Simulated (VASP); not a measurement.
Here is a VASP 6.6.1 calculation.

INCAR

```
ALGO = Fast
DIPOL = 0.5 0.5 0.366
EDIFF = 1E-6
EDIFFG = -0.025
ENCUT = 520
GGA = PE
IBRION = 2
IDIPOL = 3
ISIF = 2
ISMEAR = 0
LASPH = T
LCHARG = F
LDIPOL = T
LREAL = F
LWAVE = F
NELM = 100
NSW = 36
PREC = Accurate
SIGMA = 0.1
```

File KPOINTS:

```
k-points
0
Gamma
  9 9 1
```

POSCAR

```
W3S
1.0
    2.8545944806      0.0000000000      0.0000000000
   -1.4272972403      2.4721513377      0.0000000000
    0.0000000000      0.0000000000     20.1971108355
W S
3 1
Selective dynamics
Direct
    0.6666666667      0.3333333333      0.1980481284  F F F
    0.3333333333      0.6666666667      0.3143337982  F F F
    0.0000000000      0.0000000000      0.4306116309  F F F
    0.0000000000      0.5000000000      0.5206932204  F F T
```

Potentials or basis: VASP PAW PBE potentials, release 64 (W_sv, S).

Launch:

```bash
$ cat potpaw_PBE.64/W_sv/POTCAR potpaw_PBE.64/S/POTCAR > POTCAR
$ mpirun -np 1 vasp_std > vasp.out
```

Predict the band gap on the k mesh.

zero (bands 24 and 25 overlap by 0.72 eV).

Estimate the energy gained by relaxing.

8.9 meV/atom.

Final structure:
```cif
data_structure
_symmetry_space_group_name_H-M 'P 1'
_symmetry_Int_Tables_number 1
_cell_length_a 2.8546
_cell_length_b 2.8546
_cell_length_c 20.1971
_cell_angle_alpha 90.000
_cell_angle_beta 90.000
_cell_angle_gamma 120.000
_cell_volume 142.53
loop_
_atom_site_label
_atom_site_type_symbol
_atom_site_fract_x
_atom_site_fract_y
_atom_site_fract_z
_atom_site_occupancy
W1 W 0.66667 0.33333 0.19805 1
W2 W 0.33333 0.66667 0.31433 1
W3 W 0.00000 0.00000 0.43061 1
S1 S 0.00000 0.50000 0.52436 1
```

Caveat: spin-orbit coupling is left out, which moves the levels of the heavy elements.

Timing: the PBE relaxation behind this (4 atoms in its input) took 9.6 min (wall time) on one MPI rank of virtual AMD Turin. The host was shared, so the time is rough.
